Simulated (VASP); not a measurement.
Wanted: the native input for a VASP 6.6.1 run.

```
Task                   : relaxation of cell and atoms
Functional             : r2SCAN
Potentials or basis    : VASP PAW PBE potentials, release 64 (Fe)
Cutoff                 : 600 eV
k mesh                 : 6 × 6 × 4
Occupations            : gaussian, width 0.1 eV
Spin                   : no spin polarisation
Dipole correction      : no
Further INCAR settings : ALGO = Normal; EDIFF = 1e-06; IBRION = 2; EDIFFG = -0.04; NSW = 90; ISIF = 3
```

The system is Fe.

```
Fe
1.0
     3.22097    0.00000    0.00000
    -1.61048    2.78944    0.00000
     0.00000    0.00000    5.31460
Fe
4
Cartesian
  0.0000 1.8596 2.3251
  1.6105 0.9298 4.9824
  1.6105 0.9298 2.9895
  0.0000 1.8596 0.3322
```

One way to write it, as run:

POSCAR

```
Fe
1.0
    3.2209691390      0.0000000000      0.0000000000
   -1.6104845695      2.7894410992      0.0000000000
    0.0000000000      0.0000000000      5.3145990793
Fe
4
Direct
    0.3333333333      0.6666666667      0.4375000000
    0.6666666667      0.3333333333      0.9375000000
    0.6666666667      0.3333333333      0.5625000000
    0.3333333333      0.6666666667      0.0625000000
```

INCAR.step1

```
SYSTEM = Fe
PREC     = Accurate       ! precision mode
ENCUT    = 600            ! plane-wave cutoff, eV
ISMEAR   = 0              ! smearing method
SIGMA    = 0.1            ! smearing width, eV
LREAL    = .FALSE.        ! projectors in reciprocal space
LASPH    = .TRUE.         ! aspherical terms in the spheres
NELM     = 100            ! most SCF steps
GGA      = PE             ! functional
ALGO     = Normal         ! electronic algorithm
EDIFF    = 1E-4           ! SCF threshold, eV
LWAVE    = .TRUE.         ! write WAVECAR
LCHARG   = .FALSE.        ! write CHGCAR
```

INCAR.step2

```
SYSTEM = Fe
PREC     = Accurate       ! precision mode
ENCUT    = 600            ! plane-wave cutoff, eV
EDIFF    = 1E-6           ! SCF threshold, eV
ISMEAR   = 0              ! smearing method
SIGMA    = 0.1            ! smearing width, eV
LREAL    = .FALSE.        ! projectors in reciprocal space
LASPH    = .TRUE.         ! aspherical terms in the spheres
NELM     = 100            ! most SCF steps
ALGO     = Normal         ! electronic algorithm
ISIF     = 3              ! what is computed and relaxed
LWAVE    = .FALSE.        ! write WAVECAR
LCHARG   = .FALSE.        ! write CHGCAR
METAGGA  = R2SCAN         ! meta-GGA
LMIXTAU  = .TRUE.       
IBRION   = 2              ! ionic algorithm
NSW      = 90             ! ionic steps
EDIFFG   = -0.04          ! ionic threshold
ISTART   = 1
```

KPOINTS

```
regular mesh
0
G
  6 6 4
  0 0 0
```

Potentials or basis: VASP PAW PBE potentials, release 64 (Fe).

The run is started by

```bash
$ cat potpaw_PBE.64/Fe/POTCAR > POTCAR
$ cp INCAR.step1 INCAR
$ mpirun -np 1 vasp_std > vasp.out
$ cp INCAR.step2 INCAR
$ mpirun -np 1 vasp_std > vasp.out
```

Results of the run:

```
Relaxed volume                         : 13.79 Å³/atom
Relaxed cell                           : a = 3.378 Å, b = 3.378 Å, c = 5.581 Å, α = 90.00°, β = 90.00°, γ = 120.00°
Space group after relaxing (to 0.05 Å) : P6_3/mmc (No. 194)
Energy gained by relaxing              : 174.2 meV/atom
Ionic steps                            : 7
Pressure after relaxing                : 0.3 GPa
Largest force after relaxing           : 0.006 eV/Å
Band gap on the k mesh                 : zero (band 16 reaches 4.03 eV, above the bottom of band 17 at 3.77 eV)
```

Caveat: the k points lie up to 0.36 Å⁻¹ apart in the final cell; the volume moved by over 15 % at a fixed basis, so the end points are rough; the PAW data sets were made with another functional, which shifts forces and pressure a little; the run has no spin polarisation.

Wall time 12 min on 1 thread of AMD EPYC 7R43 64-Core Processor (Zen 3), with other jobs on the host, peak memory 0.16 GiB.
